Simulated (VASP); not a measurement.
Write the native input for VASP 6.6.1 that does the following.

```
Task                   : single point
Functional             : PBE
Potentials or basis    : VASP PAW PBE potentials, release 64 (Cd)
Cutoff                 : 520 eV
k mesh                 : 18 × 18 × 4
Occupations            : gaussian, width 0.1 eV
Spin                   : no spin polarisation
Dipole correction      : no
Further INCAR settings : ALGO = Fast; EDIFF = 1e-06; NBANDS = 32
```

The structure of Cd lies in POSCAR:

```
Cd
1.0
    3.0278178321      0.0000000000      0.0000000000
   -1.5139089161      2.6221671606      0.0000000000
    0.0000000000      0.0000000000     11.5947175256
Cd
4
Direct
    0.0000000000      0.0000000000      0.0000000000
    0.3333333333      0.6666666667      0.2500000000
    0.0000000000      0.0000000000      0.5000000000
    0.6666666667      0.3333333333      0.7500000000
```

The input as run:

INCAR

```
PREC = Accurate
ENCUT = 520
EDIFF = 1E-6
ISMEAR = 0
SIGMA = 0.1
LREAL = False
LASPH = True
NELM = 100
ALGO = Fast
ISIF = 2
LWAVE = False
LCHARG = True
GGA = PE
LELF = True
LVHAR = True
NBANDS = 32
```

KPOINTS

```
Automatic mesh
0
Gamma
  18 18 4
```

Potentials or basis: VASP PAW PBE potentials, release 64 (Cd).

Command:

```bash
$ cat potpaw_PBE.64/Cd/POTCAR > POTCAR
$ mpirun -np 1 vasp_std > vasp.out
```

Results of the run:

- Pressure: 0.2 GPa
- Band gap on the k mesh: zero (bands 24 and 25 overlap by 4.42 eV)

Wall time 94 s on 1 thread of Intel(R) Xeon(R) 6975P-C (Granite Rapids), on a shared host, peak memory 0.38 GiB.
